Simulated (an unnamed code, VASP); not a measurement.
One calculation of InGa3As2, two programs

Contents of INCAR:

```
SYSTEM = InGa3As2
PREC     = Accurate       ! precision mode
ENCUT    = 510            ! plane-wave cutoff, eV
EDIFF    = 1E-7           ! SCF threshold, eV
ISMEAR   = 0              ! smearing method
SIGMA    = 0.1            ! smearing width, eV
LREAL    = .FALSE.        ! projectors in reciprocal space
LASPH    = .TRUE.         ! aspherical terms in the spheres
NELM     = 120            ! most SCF steps
ALGO     = Normal         ! electronic algorithm
ISIF     = 3              ! what is computed and relaxed
LWAVE    = .FALSE.        ! write WAVECAR
LCHARG   = .FALSE.        ! write CHGCAR
GGA      = PE             ! functional
IBRION   = 2              ! ionic algorithm
NSW      = 90             ! ionic steps
EDIFFG   = -0.04          ! ionic threshold
GGA_COMPAT= .FALSE.      
NELMIN   = 4
```

File KPOINTS:

```
regular mesh
0
G
  4 4 4
  0 0 0
```

The input POSCAR:

```
InGa3As2
1.0
    4.6718429500      0.0000000000      0.0000000000
    0.0000000000      4.6718429500      0.0000000000
    0.0000000000      0.0000000000      6.8874577500
In Ga As
1 3 2
Direct
    0.5000000000      0.5000000000      0.0000000000
    0.0000000000      0.5000000000      0.5000000000
    0.5000000000      0.0000000000      0.5000000000
    0.0000000000      0.0000000000      0.5000000000
    0.5000000000      0.5000000000      0.2751395400
    0.5000000000      0.5000000000      0.7248604600
```

Input for the unnamed code:

```yaml
crystal:
  lattice:
    - [4.67184295, 0.0, 0.0]
    - [0.0, 4.67184295, 0.0]
    - [0.0, 0.0, 6.88745775]
  atoms:
    - { symbol: In, position: [0.5, 0.5, 0.0] }
    - { symbol: Ga, position: [0.0, 0.5, 0.5] }
    - { symbol: Ga, position: [0.5, 0.0, 0.5] }
    - { symbol: Ga, position: [0.0, 0.0, 0.5] }
    - { symbol: As, position: [0.5, 0.5, 0.27513954] }
    - { symbol: As, position: [0.5, 0.5, 0.72486046] }
basis:
  ecutwfc: 420
kpoints:
  mp_grid: { grid: [4, 4, 4] }
hamiltonian:
  xc: pbe
scf:
  occupations: { method: gaussian, width: 0.1 }
  lower_state_search: "off"
output:
  forces: true
  stress: true
  eigenvalues: true
relax:
  adjacent_minimum: "off"
  f_tol: 0.04
  max_steps: 70
  cell: { stress_tol: 0.4 }
```

Alike in both runs: task relaxation of cell and atoms; functional PBE; k mesh 4 × 4 × 4; occupations gaussian, width 0.1 eV; no spin polarisation.

```csv
,VASP,unnamed code
version,VASP 6.6.1,unnamed code
potentials or method,"VASP PAW PBE potentials, release 64 (In_d, Ga_d, As_d)","scalar-relativistic, plane waves, PAW"
plane-wave cutoff (eV),510,420
valence electrons in the cell,82,82
```

```csv
,VASP,unnamed code,unnamed code less VASP
"gap on the k mesh at the Fermi level, each at its own relaxed structure (eV)",none,none,-
relaxed volume (Å³/atom),35.67,34.25,-1.418
relaxed length of the cell vector where the two differ most in proportion (Å),8.166,7.957,-0.2089
```

A gap of «none» marks a metal or a gap that the smearing closes.

Noted on VASP's run: the volume moved by over 15 %.

Run times:

|  | unnamed code | VASP |
| --- | --- | --- |
| wall time | 220 s | not given |
| run on | 1 thread | 1 core |
| processor | Intel Xeon at 2.5 GHz (Skylake/Cascade Lake) | Intel Xeon Platinum 8375C (Ice Lake) |
| launch command | `dft run input.yaml --threads 1 --pin off --max-ram 2560MiB --backend cpu --events-out ev --progress --plain --runs-dir out` | `mpirun -np 1 vasp_std > vasp.out` |

Each time is that of a single run on a shared host, so it is rough. The unnamed code's time covers its whole relaxation, of 9 steps. The unnamed code was a development build. These times show the scale of the cost.
